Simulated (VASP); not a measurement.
Runs of VASP 6.6.1 on AlCl. The structure is that of space group Fm-3m (No. 225), or close to it. The cells are those of the table. 

| cell | cutoff (eV) | smearing | gap on the mesh (eV) | pressure (GPa) |
| --- | --- | --- | --- | --- |
| a = 4.055 Å, angles 60.0°, 2 atoms | 520 | fermi-dirac 0.05 eV | 0.40 | 4.9 |
| a = 3.946 Å, angles 60.0°, 2 atoms | 520 | fermi-dirac 0.05 eV | 0.74 | 8.4 |
| a = 4.029 Å, angles 60.0°, 2 atoms | 520 | fermi-dirac 0.05 eV | 0.53 | 5.7 |
| a = 4.029 Å, angles 60.0°, 2 atoms | 500 | gaussian 0.011 eV | 0.53 | 5.7 |
| a = 4.002 Å, angles 60.0°, 2 atoms | 520 | fermi-dirac 0.05 eV | (b) | 6.5 |
| a = 4.108 Å, angles 60.0°, 2 atoms | 520 | fermi-dirac 0.05 eV | 0.17 | (a) |
| a = 4.082 Å, angles 60.0°, 2 atoms | 520 | fermi-dirac 0.05 eV | 0.28 | (d) |
| a = 3.974 Å, angles 60.0°, 2 atoms | 520 | fermi-dirac 0.05 eV | (c) | 7.4 |

Alike in all rows: task single point; level PBE; potentials or basis VASP PAW PBE potentials, release 64 (Al, Cl); no spin polarisation; k mesh 8 × 8 × 8.

Q: Estimate the missing entries.

A: (a) 3.6; (b) 0.66; (c) 0.72; (d) 4.2.

A k mesh can miss the band edges.

Run times: 8 timed runs behind this (PBE single point; inputs of 2 atoms) took 7.9 to 81 s of wall time each (median 9.7 s), on one MPI rank of Intel Xeon 6975P-C or Intel Xeon Platinum 8488C (Sapphire Rapids). Launch command: `mpirun -np 1 vasp_std > vasp.out`. The hosts were shared with other jobs, which can slow a run.
